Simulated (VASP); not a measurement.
Input of a VASP 6.6.1 run:

The input INCAR:

```
PREC = Accurate ; ENCUT = 600
EDIFF = 1E-6 ; ISMEAR = -1
SIGMA = 0.05 ; LREAL = F
LASPH = T ; NELM = 150
ALGO = Normal ; ISIF = 3
LWAVE = F ; LCHARG = F
ISPIN = 2 ; MAGMOM = 4 0
LORBIT = 11 ; LMAXMIX = 4
GGA = RE ; IVDW = 12
IBRION = 2 ; NSW = 60
EDIFFG = -0.01
```

Contents of KPOINTS:

```
Automatic mesh
0
Gamma
  9 9 9
```

The input POSCAR:

```
MnS
1.0
    0.0000000000      2.6045000000      2.6045000000
    2.6045000000      0.0000000000      2.6045000000
    2.6045000000      2.6045000000      0.0000000000
Mn S
1 1
Direct
    0.0000000000      0.0000000000      0.0000000000
    0.5000000000      0.5000000000      0.5000000000
```

Potentials or basis: VASP PAW PBE potentials, release 64 (Mn_pv, S).

Command:

```sh
$ cat potpaw_PBE.64/Mn_pv/POTCAR potpaw_PBE.64/S/POTCAR > POTCAR
$ mpirun -np 1 vasp_std > vasp.out
```

Predict the relaxed volume.

15.82 Å³/atom.

Estimate the site moments.

Mn +4.04; S +0.08 μB.

Estimate the space group after relaxing (to 0.1 Å).

Fm-3m (No. 225).

Step by step:
| step | energy change (eV) | largest force (eV/Å) | pressure (GPa) | volume (Å³) |
| --- | --- | --- | --- | --- |
| 1 | 0.0000 | 0.0000 | -7.68 | 35.33 |
| 2 | 0.1954 | 0.0000 | 286.14 | 31.18 |
| 3 | -0.0061 | 0.0000 | -7.61 | 35.21 |
| 4 | -0.0117 | 0.0000 | -7.44 | 35.09 |
| 5 | -0.0879 | 0.0000 | -4.79 | 33.09 |
| 6 | -0.1137 | 0.0000 | -3.74 | 32.13 |
| 7 | -0.1228 | 0.0000 | -0.50 | 31.65 |
| 8 | -0.1221 | 0.0000 | 4.09 | 31.58 |
| 9 | -0.0777 | 0.0000 | -5.23 | 33.42 |
| 10 | -0.1082 | 0.0000 | -3.97 | 32.35 |
| 11 | -0.1173 | 0.0000 | -3.53 | 31.97 |
| 12 | -0.1213 | 0.0000 | -2.92 | 31.77 |
| 13 | -0.1226 | 0.0000 | -1.25 | 31.68 |
| 14 | -0.1228 | 0.0000 | 0.57 | 31.63 |
| 15 | -0.1228 | 0.0000 | -0.18 | 31.64 |
| 16 | -0.1228 | 0.0000 | -0.02 | 31.64 |

Caveat: the PAW data sets were made with another functional, which shifts forces and pressure a little; a cell with one magnetic atom can't hold antiferromagnetic order, which such compounds often take.

The revPBE+D3(BJ) cell relaxation behind this (2 atoms in its input) took 7.9 min (wall time) on one MPI rank of Intel Xeon Platinum 8488C (Sapphire Rapids). The host was shared, so the time is rough.
